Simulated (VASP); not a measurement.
Crystal: GaAs.

```
Ga As
1.0
     0.05666    2.83309    2.83309
     2.83309    0.05666    2.83309
     2.88975    2.88975    0.00000
Ga As
1 1
Direct
  0.00260 0.00260 0.99740
  0.24740 0.24740 0.25260
```

This cell differs from its parent crystal: shear xy strain +4.0%.

Base run:

```yaml
Program: VASP 6.6.1
Functional: PBE
Potentials_or_basis: VASP PAW PBE potentials, release 64 (Ga_d, As)
Cutoff: 520 eV
k_mesh: 8 × 8 × 8
Occupations: fermi-dirac, width 0.02 eV
Spin: no spin polarisation
```

Its results: band gap on the k mesh 0.29 eV, direct; pressure 3.0 GPa.

The run is repeated on the same cell with these changes: functional from PBE to r2SCAN; occupations from fermi-dirac, width 0.02 eV to gaussian, width 0.01 eV. What comes out?

Band gap on the k mesh 0.75 eV, direct; pressure 0.2 GPa.

Caveats: the PAW data sets were made with another functional, which shifts forces and pressure a little (some runs).

A k mesh can miss the band edges.

Wall time of the runs with 2 atoms in the input: PBE single point, 33 s; r2SCAN single point, 2 min. They ran on one MPI rank of Intel Xeon 6975P-C (Granite Rapids). Launch command: `mpirun -np 1 vasp_std > vasp.out`. This isn't a like-for-like benchmark. The hosts were shared, so the times are rough.
